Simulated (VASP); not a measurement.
A run of VASP 6.6.1 is set up as follows.

Contents of INCAR:

```
PREC = Accurate ; ENCUT = 520
EDIFF = 1E-6 ; ISMEAR = -1
SIGMA = 0.02 ; LREAL = F
LASPH = T ; NELM = 120
ALGO = Normal ; ISIF = 2
LWAVE = F ; LCHARG = F
LDIPOL = T ; IDIPOL = 3
DIPOL = 0.5 0.5 0.343 ; GGA = PE
NBANDS = 28 ; GGA_COMPAT = F
NELMDL = -8
```

KPOINTS

```
Automatic mesh
0
Gamma
  8 8 1
```

POSCAR

```
SnO
1.0
    3.7870113391      0.0000000000      0.0000000000
    0.0000000000      3.7588302967      0.0000000000
    0.0000000000      0.0000000000     27.7045215992
Sn O
2 2
Direct
    0.3000000000      0.0000000000      0.3851753447
    0.8000000000      0.5000000000      0.3006332852
    0.3000000000      0.5000000000      0.3426403352
   -0.2000000000      0.0000000000      0.3431682947
```

Potentials or basis: VASP PAW PBE potentials, release 64 (Sn_d, O).

The run is started by

```console
$ cat potpaw_PBE.64/Sn_d/POTCAR potpaw_PBE.64/O/POTCAR > POTCAR
$ mpirun -np 1 vasp_std > vasp.out
```

(1) What does it give for the largest force?

(2) Estimate the band gap on the k mesh.

## Answers

(1) 0.636 eV/Å.

(2) 3.07 eV (least direct gap 3.28 eV).

Caveat: spin-orbit coupling is left out, which moves the levels of the heavy elements.

The PBE single point behind this (4 atoms in its input) took 4.2 min on one MPI rank of virtual AMD Turin. The host was shared, so the time is rough.
